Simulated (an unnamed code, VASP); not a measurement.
## One calculation of CdS, two programs

The input INCAR:

```
SYSTEM = CdS
PREC = Accurate
ENCUT = 500
EDIFF = 1E-7
ISMEAR = 0
SIGMA = 0.1
LREAL = .FALSE.
LASPH = .TRUE.
NELM = 120
ALGO = Normal
ISIF = 3
LWAVE = .FALSE.
LCHARG = .FALSE.
GGA = PE
IBRION = 2
NSW = 80
EDIFFG = -0.05
GGA_COMPAT = .FALSE.
NELMIN = 4
```

The input KPOINTS:

```
Automatic mesh
0
G
  6 6 6
  0 0 0
```

POSCAR

```
CdS
1.0
    0.0000000000      2.6939229339      2.6939229339
    2.6939229339      0.0000000000      2.6939229339
    2.6939229339      2.6939229339      0.0000000000
Cd S
1 1
Direct
    0.2500000000      0.2500000000      0.2500000000
    0.0000000000      0.0000000000      0.0000000000
```

Input for the unnamed code:

```yaml
crystal:
  lattice:
    - [0.0, 2.6939229339, 2.6939229339]
    - [2.6939229339, 0.0, 2.6939229339]
    - [2.6939229339, 2.6939229339, 0.0]
  atoms:
    - { symbol: Cd, position: [0.25, 0.25, 0.25] }
    - { symbol: S, position: [0.0, 0.0, 0.0] }
basis:
  ecutwfc: 420
kpoints:
  mp_grid: { grid: [6, 6, 6] }
hamiltonian:
  xc: pbe
scf:
  occupations: { method: gaussian, width: 0.1 }
output:
  forces: true
  stress: true
  eigenvalues: true
relax:
  adjacent_minimum: "off"
  f_tol: 0.05
  max_steps: 60
  cell: { stress_tol: 0.5 }
```

Alike in both runs: task relaxation of cell and atoms; functional PBE; k mesh 6 × 6 × 6; occupations gaussian, width 0.1 eV; no spin polarisation.

```csv
,VASP,unnamed code
version,VASP 6.6.1,unnamed code
potentials or method,"VASP PAW PBE potentials, release 64 (Cd, S)","scalar-relativistic, plane waves, PAW"
plane-wave cutoff (eV),500,420
valence electrons in the cell,18,26
```

```tsv
	VASP	unnamed code	unnamed code less VASP
gap on the k mesh at the Fermi level, each at its own relaxed structure (eV)	1.04	1.05	+0.008
relaxed volume (Å³/atom)	26.02	25.92	-0.100
relaxed length of the cell vector where the two differ most in proportion (Å)	4.191	4.185	-0.0054
```

VASP's potentials hold 18 valence electrons a cell and the unnamed code's 26, so a difference there can come from the potentials and not from the codes.

Noted on VASP's run: the volume moved by over 15 %.

How long it took:

|  | unnamed code | VASP |
| --- | --- | --- |
| wall time | 3.5 s | not given |
| run on | 1 thread | 1 core |
| processor | not recorded | Intel Xeon 8259CL |
| launch command | `dft run input.yaml --threads 1 --pin off --max-ram 1331MiB --backend cpu --events-out ev --progress --plain --runs-dir out` | `mpirun -np 1 vasp_std > vasp.out` |

Each run was timed once on a shared host, so it is rough. The unnamed code's time covers its whole relaxation, of 6 steps. The unnamed code was a development build.
